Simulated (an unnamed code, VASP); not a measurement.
**GaN in VASP and in the unnamed code**

```
Ga N
1.0
     2.19988    2.19988    0.00000
    -2.19988    2.19988    0.00000
     0.00000    2.19988    2.19988
Ga N
1 1
Direct
  0.00000 0.00000 0.00000
  0.25000 0.75000 0.50000
```

Alike in both runs: task single point; functional r2SCAN; k mesh 10 × 10 × 10; no spin polarisation.

```csv
,VASP,unnamed code
version,VASP 6.6.1,unnamed code
potentials or method,"VASP PAW PBE potentials, release 64 (Ga_d, N_h)","PAW with the unnamed code's default frozen-core files, scalar-relativistic"
plane-wave cutoff (eV),1460,500
occupations,"gaussian, width 0.01 eV",fixed
valence electrons in the cell,18,18
```

The unnamed code gave:

| Property | Result |
| --- | --- |
| gap on the k mesh at the Fermi level (eV) | 2.61 |
| pressure (GPa) | 15.0 |

Problem. Which values does VASP return?

Solution. gap on the k mesh at the Fermi level (eV): 2.60; pressure (GPa): 16.1.

VASP's potentials were made for PBE, not for r2SCAN.

Run times:

- unnamed code: 3.2 s of wall time on 1 thread of an Intel Xeon at 2.3 GHz, started by `dft run input.yaml --threads 1 --pin off --max-ram 3072MiB --backend cpu --events-out ev --progress --plain --runs-dir out`.

Each run was timed once on a shared host, so it is rough. A time includes anything else that the run computed. The unnamed code was a development build.
